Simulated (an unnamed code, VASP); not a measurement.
**NaI in VASP and in the unnamed code**

File INCAR:

```
SYSTEM = NaI
ALGO = Normal
EDIFF = 1E-7
ENCUT = 520
GGA = PE
ISIF = 2
ISMEAR = 0
LASPH = .True.
LCHARG = .True.
LELF = .True.
LREAL = .False.
LVHAR = .True.
LWAVE = .False.
NBANDS = 38
NELM = 60
PREC = Accurate
SIGMA = 0.1
```

Contents of KPOINTS:

```
k-points
0
Gamma
  4 2 2
  0 0 0
```

The input POSCAR:

```
NaI
1.0
    3.2645265179      3.2645265179      0.0000000000
    3.2645265179     -3.2645265179      6.5290530359
    3.2645265179     -3.2645265179     -6.5290530359
Na I
4 4
Direct
    0.5000000000      1.0000000000      0.5000000000
    0.0000000000      0.5000000000      0.5000000000
    0.0000000000      0.0000000000      0.0000000000
    0.5000000000      0.5000000000      0.0000000000
    0.0000000000      0.2500000000      0.7500000000
    0.5000000000      0.7500000000      0.7500000000
    0.5000000000      0.2500000000      0.2500000000
    0.0000000000      0.7500000000      0.2500000000
```

Input for the unnamed code:

```yaml
crystal:
  lattice:
    - [3.2645265179, 3.2645265179, 0.0]
    - [3.2645265179, -3.2645265179, 6.5290530359]
    - [3.2645265179, -3.2645265179, -6.5290530359]
  atoms:
    - { symbol: Na, position: [0.5, 1.0, 0.5] }
    - { symbol: Na, position: [0.0, 0.5, 0.5] }
    - { symbol: Na, position: [0.0, 0.0, 0.0] }
    - { symbol: Na, position: [0.5, 0.5, 0.0] }
    - { symbol: I, position: [0.0, 0.25, 0.75] }
    - { symbol: I, position: [0.5, 0.75, 0.75] }
    - { symbol: I, position: [0.5, 0.25, 0.25] }
    - { symbol: I, position: [0.0, 0.75, 0.25] }
basis:
  ecutwfc: 420
kpoints:
  mp_grid: { grid: [4, 2, 2] }
hamiltonian:
  xc: pbe
scf:
  occupations: { method: gaussian, width: 0.1 }
  lower_state_search: "off"
output:
  forces: true
  stress: true
  eigenvalues: true
```

Alike in both runs: task single point; functional PBE; k mesh 4 × 2 × 2; occupations gaussian, width 0.1 eV; no spin polarisation.

|  | VASP | unnamed code |
| --- | --- | --- |
| version | VASP 6.6.1 | unnamed code |
| potentials or method | VASP PAW PBE potentials, release 64 (Na_pv, I) | scalar-relativistic, plane waves, PAW |
| plane-wave cutoff (eV) | 520 | 420 |
| valence electrons in the cell | 56 | 104 |

|  | VASP | unnamed code | unnamed code less VASP |
| --- | --- | --- | --- |
| gap on the k mesh at the Fermi level (eV) | 3.57 | 3.58 | +0.003 |
| least direct gap on the mesh (eV) | 3.57 | 3.58 | +0.003 |
| pressure (GPa) | 0.0 | 0.0 | -0.01 |

VASP's potentials hold 56 valence electrons a cell and the unnamed code's 104, so a difference there can come from the potentials and not from the codes.

Spin-orbit coupling is off throughout.

Time and hardware:

- unnamed code: 10 s of wall time on 1 thread of an Intel Xeon at 2.7 GHz, started by `dft run input.yaml --threads 1 --pin off --max-ram 2560MiB --backend cpu --events-out ev --progress --plain --runs-dir out`.

Each time is that of a single run on a shared host, so it is rough. A run may also have computed things that aren't shown. The unnamed code was a development build. These times show the scale of the cost.
